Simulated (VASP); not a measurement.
# HCl in VASP: further runs, part 2 of 2

VASP 6.6.1. Earlier steps stand in the parts before.

## Step 4: Single point, PBEsol

This run uses another cell than the first one, of 20.35 Å³/atom, 1.965 times its volume.

Contents of INCAR:

```
SYSTEM = HCl
ALGO = Normal ; EDIFF = 1E-6
ENCUT = 910 ; GGA = PS
GGA_COMPAT = .FALSE. ; ISIF = 2
ISMEAR = 0 ; LASPH = .TRUE.
LCHARG = .TRUE. ; LELF = .TRUE.
LREAL = .FALSE. ; LVHAR = .TRUE.
LWAVE = .FALSE. ; NBANDS = 11
NELM = 120 ; PREC = Accurate
SIGMA = 0.02
```

Contents of KPOINTS:

```
k-points
0
G
  8 8 8
  0 0 0
```

Contents of POSCAR:

```
HCl
1.0
   -1.9644076215      1.9706175725      2.6281560962
    1.9644076215     -1.9706175725      2.6281560962
    1.9644076215      1.9706175725     -2.6281560962
H Cl
1 1
Direct
    0.7104031446      0.7104031446      0.0000000000
    0.9575968554      0.9575968554      0.0000000000
```

Potentials or basis: VASP PAW PBE potentials, release 64 (H_h, Cl).

On the command line:

```sh
> cat potpaw_PBE.64/H_h/POTCAR potpaw_PBE.64/Cl/POTCAR > POTCAR
> mpirun -np 1 vasp_std > vasp.out
```

OUTCAR:

```text
SYSTEM = HCl
   EDIFF = 1E-6
   ENCUT = 910
   GGA = PS
   ISIF = 2
   ISMEAR = 0
   LASPH = .TRUE.
   LREAL = .FALSE.
   NELM = 120
   PREC = Accurate

 ion  position               nearest neighbor table
   1  0.710  0.710  0.000-   2 1.30
   2  0.958  0.958  0.000-   1 1.30

  LATTYP: Found a body centered orthorhombic cell.
 ALAT       =     3.9288152430
 B/A-ratio  =     1.0031612334
 C/A-ratio  =     1.3378873445

  Lattice vectors:

 A1 = (  -1.9644076215,   1.9706175725,   2.6281560962)
 A2 = (   1.9644076215,  -1.9706175725,   2.6281560962)
 A3 = (   1.9644076215,   1.9706175725,  -2.6281560962)

Analysis of symmetry for initial positions (statically):
=====================================================================
 Subroutine PRICEL returns:
 Original cell was already a primitive cell.

 Routine SETGRP: Setting up the symmetry group for a
 body centered orthorhombic supercell.

 Subroutine GETGRP returns: Found  4 space group operations
 (whereof  4 operations were pure point group operations)
 out of a pool of  8 trial point group operations.

The static configuration has the point symmetry C_2v.

Analysis of symmetry for dynamics (positions and initial velocities):
=====================================================================
 Subroutine PRICEL returns:
 Original cell was already a primitive cell.

 Routine SETGRP: Setting up the symmetry group for a
 body centered orthorhombic supercell.

 Subroutine GETGRP returns: Found  4 space group operations
 (whereof  4 operations were pure point group operations)
 out of a pool of  8 trial point group operations.

The dynamic configuration has the point symmetry C_2v.

 Subroutine INISYM returns: Found  4 space group operations
 (whereof  4 operations are pure point group operations),
 and found     1 'primitive' translations

----------------------------------------------------------------------------------------

                                     Primitive cell

  volume of cell :      40.6954

  direct lattice vectors                    reciprocal lattice vectors
    -1.964407621  1.970617572  2.628156096     0.000000000  0.253727566  0.190247452
     1.964407621 -1.970617572  2.628156096     0.254529658  0.000000000  0.190247452
     1.964407621  1.970617572 -2.628156096     0.254529658  0.253727566  0.000000000

  length of vectors
     3.827458084  3.827458084  3.827458084     0.317130526  0.317772623  0.359392577

  position of ions in fractional coordinates (direct lattice)
     0.710403145  0.710403145  0.000000000
     0.957596855  0.957596855  0.000000000

  ion indices of the primitive-cell ions
   primitive index   ion index
                 1           1
                 2           2

----------------------------------------------------------------------------------------

 KPOINTS: k-points

Automatic generation of k-mesh.
 Grid dimensions read from file:
 generate k-points for:    8    8    8

 Generating k-lattice:

  Cartesian coordinates                     Fractional coordinates (reciprocal lattice)
     0.000000000  0.031715946  0.023780931     0.125000000  0.000000000  0.000000000
     0.031816207  0.000000000  0.023780931     0.000000000  0.125000000  0.000000000
     0.031816207  0.031715946  0.000000000     0.000000000  0.000000000  0.125000000

  Length of vectors
     0.039641316  0.039721578  0.044924072

  Shift w.r.t. Gamma in fractional coordinates (k-lattice)
     0.000000000  0.000000000  0.000000000

 Subroutine IBZKPT returns following result:
 ===========================================

 Found     95 irreducible k-points:

 Following reciprocal coordinates:
            Coordinates               Weight
  0.000000  0.000000  0.000000      1.000000
  0.125000  0.000000  0.000000      4.000000
  0.250000  0.000000  0.000000      4.000000
  0.375000  0.000000  0.000000      4.000000
  0.500000  0.000000  0.000000      2.000000
  0.000000  0.125000 -0.000000      4.000000
[... 16 lines left out ...]
  0.125000  0.375000  0.000000      8.000000
  0.250000  0.375000  0.000000      8.000000
 [... further k-points ...]
   k-points           NKPTS =     95   k-points in BZ     NKDIM =     95   number of bands    NBANDS=     11
   number of dos      NEDOS =    301   number of ions     NIONS =      2
   total plane-waves  NPLWV =  64000
   dimension x,y,z NGX =    40 NGY =   40 NGZ =   40
   dimension x,y,z NGXF=    80 NGYF=   80 NGZF=   80
   ions per type =               1   1
   NGX,Y,Z   is equivalent  to a cutoff of  17.37, 17.37, 17.37 a.u.
   NGXF,Y,Z  is equivalent  to a cutoff of  34.75, 34.75, 34.75 a.u.
 SYSTEM =  HCl
   PREC   = accura    normal or accurate (medium, high low for compatibility)
   ISTART =      0    job   : 0-new  1-cont  2-samecut
   ICHARG =      2    charge: 1-file 2-atom 10-const
   ISPIN  =      1    spin polarized calculation?
   LNONCOLLINEAR =      F non collinear calculations
   LSORBIT =      F    spin-orbit coupling
   LASPH  =      T    aspherical Exc in radial PAW
   ENCUT  =  910.0 eV  66.88 Ry    8.18 a.u.   9.41  9.41  9.41*2*pi/ulx,y,z
   NELM   =    120;   NELMIN=  2; NELMDL= -5     # of ELM steps
   EDIFF  = 0.1E-05   stopping-criterion for ELM
   LREAL  =      F    real-space projection
   EDIFFG = 0.1E-04   stopping-criterion for IOM
   NSW    =      0    number of steps for IOM
   IBRION =     -1    ionic relax: 0-MD 1-quasi-New 2-CG
   NFREE  =      0    steps in history (QN), initial steepest desc. (CG)
   ISIF   =      2    stress and relaxation
   ISYM   =      2    0-nonsym 1-usesym 2-fastsym
   POTIM  = 0.5000    time-step for ionic-motion
   TEBEG  =    0.0;   TEEND  =   0.0 temperature during run
   PSTRESS=    0.0 pullay stress
   NELECT =       8.0000    total number of electrons
   NUPDOWN=      -1.0000    fix difference up-down
   EMIN   =  10.00;   EMAX   =-10.00  energy-range for DOS
   EFERMI =   0.00;   METHOD = LEGACY
   ISMEAR =     0;   SIGMA  =   0.02  broadening in eV -4-tet -1-fermi 0-gaus
   EFERMI_NEDOS =   21; number of points for ismear=-14 and -15
   IALGO  =     38    algorithm
   IMIX   =      4    mixing-type and parameters
     AMIX     =   0.40;   BMIX     =  1.00
     AMIX_MAG =   1.60;   BMIX_MAG =  1.00
  volume/ion in A,a.u.               =      20.35       137.31
  Fermi-wavevector in a.u.,A,eV,Ry     =   0.951897  1.798824 12.328337  0.906107
  Thomas-Fermi vector in A             =   2.080409
   LORBIT       =      0    0 simple, 1 ext, 2 COOP (PROOUT), +10 PAW based schemes
   GGA     = PS    functional components
   LHFCALC =     F    Hartree Fock is set to
   AEXX    =    0.0000 exact exchange contribution
   IVDW    =     0    specifies the selected vdW correction
   LEPSILON=     F    determine dielectric tensor
   LRPA    =     F    only Hartree local field effects (RPA)
 non-spin polarized calculation
 Gauss-broadening in eV      SIGMA  =   0.02
  energy-cutoff  :      910.00
  volume of cell :       40.70
 maximum number of plane-waves:      2565
 NGX is ok and might be reduce to    40
   NGX = 19   NGY = 19   NGZ = 19

 number of electron       8.0000000 magnetization

 Free energy of the ion-electron system (eV)
  ---------------------------------------------------
  ext. energy  EPLUGINS =         0.00000000
  ---------------------------------------------------
  free energy    TOTEN  =        -6.17322007 eV

  energy without entropy =       -6.17322007  energy(sigma->0) =       -6.17322007

 E-fermi :  -2.3521     XC(G=0):  -7.2336

 val. band max:       -2.4400489518   @ k =   0.0000   0.0000   0.0000
 cond. band min:       2.6461465314   @ k =   0.0000   0.0000   0.0000
 fundamental gap:      5.0861954832
 Fermi energy:        -2.3521354370

 k-point     1 :       0.0000    0.0000    0.0000
  band No.  band energies     occupation
      1     -16.5440      2.00000
      2      -6.0755      2.00000
      3      -2.4473      2.00000
      4      -2.4400      2.00000
      5       2.6461      0.00000
      6       7.9454      0.00000
      7       9.3653      0.00000
      8       9.4035      0.00000
      9      10.9070      0.00000
     10      12.5184      0.00000
     11      14.3620      0.00000
[... 309 lines left out ...]
 k-point    24 :       0.2500    0.3750    0.0000
  band No.  band energies     occupation
      1     -16.1654      2.00000
      2      -6.8876      2.00000
      3      -3.5853      2.00000
      4      -3.1201      2.00000
      5       4.7639      0.00000
      6       7.2769      0.00000
      7       8.6648      0.00000
      8       8.8496      0.00000
      9      12.9929      0.00000
     10      13.5514      0.00000
     11      15.9915      0.00000

 [... further k-points ...]
[... 5 lines left out ...]
  --------------------------------------------------------------------------------------
  -------------------------------------------------------------------------------------
  Total       -0.0133120     -0.0194490     -0.1399966      0.0000000      0.0000000      0.0000000
  in kB       -0.5240952     -0.7657074     -5.5116670      0.0000000      0.0000000      0.0000000
  external PRESSURE =      -2.2671565 kB  Pullay stress =       0.0000000 kB

 VOLUME and BASIS-vectors are now :
 -----------------------------------------------------------------------------
  energy-cutoff  :      910.00
  volume of cell :       40.70
      direct lattice vectors                 reciprocal lattice vectors
    -1.964407621  1.970617572  2.628156096     0.000000000  0.253727566  0.190247452
     1.964407621 -1.970617572  2.628156096     0.254529658  0.000000000  0.190247452
     1.964407621  1.970617572 -2.628156096     0.254529658  0.253727566  0.000000000

 POSITION                                       TOTAL-FORCE (eV/Angst)
 -----------------------------------------------------------------------------------
      0.00000      0.00000      3.73410         0.000000     -0.000000      0.113104
      0.00000      0.00000      5.03343        -0.000000      0.000000     -0.113104
 -----------------------------------------------------------------------------------
    total drift:                               -0.000000     -0.000000      0.000054

  FREE ENERGIE OF THE ION-ELECTRON SYSTEM (eV)
  ---------------------------------------------------
  free  energy   TOTEN  =        -6.1732200685 eV

  energy  without entropy=       -6.1732200685  energy(sigma->0) =       -6.17322007
```

stdout:

```text
POSCAR found type information on POSCAR H Cl
 POSCAR found :  2 types and       2 ions
 scaLAPACK will be used
 -----------------------------------------------------------------------------
|                                                                             |
|                                                                             |
|     You enforced a specific xc type in the INCAR file but a different       |
|     I HOPE YOU KNOW WHAT YOU ARE DOING!                                     |
|                                                                             |
 -----------------------------------------------------------------------------

 LDA part: xc-table for (Slater+PW92), standard interpolation
 POSCAR, INCAR and KPOINTS ok, starting setup
 FFT: planning ... GRIDC
 FFT: planning ... GRID_SOFT
 FFT: planning ... GRID
 WAVECAR not read
 entering main loop
```

Wall time 88 s (1 thread of Intel Xeon Platinum 8488C (Sapphire Rapids), shared host); peak memory 0.27 GiB.

Results:

| Item | Value |
| --- | --- |
| Free energy | -6.1732 eV |
| Pressure | -0.2 GPa |
| Largest force | 0.113 eV/Å |
| Band gap on the k mesh | 5.09 eV, direct |

Forces on the atoms (eV/Å):
```
H    0.000  0.000  0.113
Cl   0.000  0.000 -0.113
```

Caveat: the PAW data sets were made with another functional, which shifts forces and pressure a little.

## Step 5: The runs side by side

```tsv
task	potentials or basis	cell	cutoff (eV)	smearing	second run	gap on the mesh (eV)	pressure (GPa)	largest force (eV/Å)
single point	VASP PAW PBE potentials, release 64 (H, Cl)	a = 3.084 Å, angles 120.1, 120.1, 89.8°, 2 atoms	520	gaussian 0.01 eV	-	2.05	21.6	0.10
relaxation of cell and atoms	VASP PAW PBE potentials, release 64 (H, Cl)	relaxed to 22 GPa from a = 3.832 Å, angles 118.6, 118.6, 92.5°, 2 atoms	600	gaussian 0.01 eV	-	2.07	22.0	-
single point	VASP PAW PBE potentials, release 64 (H_h, Cl)	a = 3.827 Å, angles 118.2, 118.0, 93.3°, 2 atoms	910	gaussian 0.02 eV	hard_potentials	5.09	-0.2	0.11
```

Alike in all rows: level PBEsol; no spin polarisation; k mesh 8 × 8 × 8.

Caveats: the PAW data sets were made with another functional, which shifts forces and pressure a little; the cell is relaxed towards a set pressure, so the enthalpy falls and the energy may rise (some runs); the volume moved by over 15 % at a fixed basis, so the end points are rough (some runs).

Total energies depend on the potentials used, so only differences within one code and one set of settings carry meaning.
